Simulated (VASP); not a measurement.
## WSeS: single point with PBEsol

WSeS, a slab with vacuum:

```
CELL_PARAMETERS angstrom
3.20499 0.00000 0.00000
-1.60249 2.77560 0.00000
0.00000 0.00000 25.00000
ATOMIC_POSITIONS crystal
S 0.00000 0.00000 0.56968
W 0.33333 0.66667 0.63107
Se 0.00000 0.00000 0.69936
```

- Program: VASP 6.6.1
- Task: single point
- Functional: PBEsol
- Potentials or basis: VASP PAW PBE potentials, release 64 (S, W_sv, Se)
- Cutoff: 400 eV
- k mesh: 12 × 12 × 1
- Occupations: gaussian, width 0.04 eV
- Spin: no spin polarisation
- Dipole correction: yes
- Further INCAR settings: ALGO = Normal; EDIFF = 1e-06; NBANDS = 20; NELMDL = -8

- Largest force: 0.055 eV/Å
- Band gap on the k mesh: 1.82 eV (least direct gap 1.84 eV)

Forces in eV/Å, atoms in the order of the input:
```
S    0.000  0.000 -0.016
W    0.000  0.000 -0.040
Se   0.000  0.000  0.055
```

Levels at points of the mesh, in eV from the valence-band top:
```
           k point  band 10  band 11  band 12  band 13  band 14  band 15  band 16  band 17
(0.00, 0.00, 0.00)    -2.31    -1.22    -1.22    -0.15     3.04     3.04     3.33     3.33
(0.50, 0.00, 0.00)    -3.23    -2.18    -0.94    -0.93     2.80     3.09     3.92     4.73
```

It took 3.6 min on 1 thread of Intel Xeon 8259CL, on a shared host, peak memory 0.33 GiB.

Caveat: the PAW data sets were made with another functional, which shifts forces and pressure a little; spin-orbit coupling is left out, which moves the levels of the heavy elements.
